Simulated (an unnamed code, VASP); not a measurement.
**One calculation of Ga, two programs**

Contents of POSCAR:

```
Ga
1.0
    2.2612201520     -3.8431450789      0.0000000000
    2.2612201520      3.8431450789      0.0000000000
    0.0000000000      0.0000000000      4.5943142089
Ga
4
Direct
    0.8442341898      0.1557658102      0.0855794265
    0.6557658102      0.3442341898      0.5855794265
    0.1557658102      0.8442341898      0.9144205735
    0.3442341898      0.6557658102      0.4144205735
```

The input INCAR.step1:

```
SYSTEM = Ga
PREC = Accurate
ENCUT = 520
ISMEAR = -1
SIGMA = 0.1
LREAL = .FALSE.
LASPH = .TRUE.
NELM = 80
NBANDS = 34
GGA = PE
ALGO = Normal
EDIFF = 1E-4
LWAVE = .TRUE.
LCHARG = .FALSE.
```

The input INCAR.step2:

```
SYSTEM = Ga
PREC = Accurate
ENCUT = 520
EDIFF = 1E-6
ISMEAR = -1
SIGMA = 0.1
LREAL = .FALSE.
LASPH = .TRUE.
NELM = 80
ALGO = Normal
ISIF = 2
LWAVE = .FALSE.
LCHARG = .FALSE.
METAGGA = R2SCAN
LMIXTAU = .TRUE.
NBANDS = 34
ISTART = 1
```

KPOINTS

```
Automatic mesh
0
G
  11 11 9
  0 0 0
```

Input for the unnamed code:

```yaml
crystal:
  lattice:
    - [2.261220152, -3.8431450789, 0.0]
    - [2.261220152, 3.8431450789, 0.0]
    - [0.0, 0.0, 4.5943142089]
  atoms:
    - { symbol: Ga, position: [0.8442341898, 0.1557658102, 0.0855794265] }
    - { symbol: Ga, position: [0.6557658102, 0.3442341898, 0.5855794265] }
    - { symbol: Ga, position: [0.1557658102, 0.8442341898, 0.9144205735] }
    - { symbol: Ga, position: [0.3442341898, 0.6557658102, 0.4144205735] }
hamiltonian:
  xc: r2scan
  pseudopotentials:
    kind: paw
    paw:
      Ga: "pseudopotentials/Ga.paw"
basis:
  ecutwfc: 500
  fft_grid_basis: typed
kpoints:
  mp_grid: { grid: [11, 11, 9], shift: [0, 0, 0] }
magnetization:
  spin_polarized: false
scf:
  occupations: { method: fermi_dirac, width: 0.1 }
output:
  stress: true
```

Alike in both runs: task single point; functional r2SCAN; k mesh 11 × 11 × 9; occupations fermi-dirac, width 0.1 eV; no spin polarisation.

|  | VASP | unnamed code |
| --- | --- | --- |
| version | VASP 6.6.1 | unnamed code |
| potentials or method | VASP PAW PBE potentials, release 64 (Ga_d) | plane waves (500 eV) with PAW, scalar-relativistic |
| plane-wave cutoff (eV) | 520 | 500 |
| valence electrons in the cell | 52 | 52 |

VASP gave:

| Item | Value |
| --- | --- |
| pressure (GPa) | -2.1 |
| traceless stress, the component that is largest in VASP (GPa) | 0.28 |

Which values does the unnamed code return?

Pressure (GPa): -2.2; traceless stress, the component that is largest in VASP (GPa): 0.26.

VASP's potentials were made for PBE, not for r2SCAN.
